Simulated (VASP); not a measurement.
Sn:

```
Sn
1.0
     0.00000    3.26975    3.26975
     3.26975    0.00000    3.26975
     3.26975    3.26975    0.00000
Sn
2
Direct
  0.00000 0.00000 0.00000
  0.25000 0.25000 0.25000
```

This isn't the form of Sn at room conditions, which is tetragonal (white tin).

Base run:

```yaml
Program: VASP 6.6.1
Functional: PBE
Potentials_or_basis: VASP PAW PBE potentials, release 64 (Sn_d)
Cutoff: 500 eV
k_mesh: 6 × 6 × 6
Occupations: fermi-dirac, width 0.05 eV
Spin: no spin polarisation
```

Its results: band gap on the k mesh zero (bands 14 and 15 overlap by 0.14 eV); pressure 2.2 GPa.

The run is repeated on the same cell with these changes: functional from PBE to LDA; potentials or basis from VASP PAW PBE potentials, release 64 (Sn_d) to VASP PAW LDA potentials, release 64 (Sn_d). What comes out?

Band gap on the k mesh zero (bands 14 and 15 overlap by 0.23 eV); pressure -1.2 GPa.

Caveats: spin-orbit coupling is left out, which moves the levels of the heavy elements.

Wall times with 2 atoms in the input: LDA single point, 19 s; PBE single point, 24 s. They ran on one MPI rank of Intel Xeon 8259CL. Launch command: `mpirun -np 1 vasp_std > vasp.out`. Each time covers all that its run computed. The hosts were shared with other jobs.
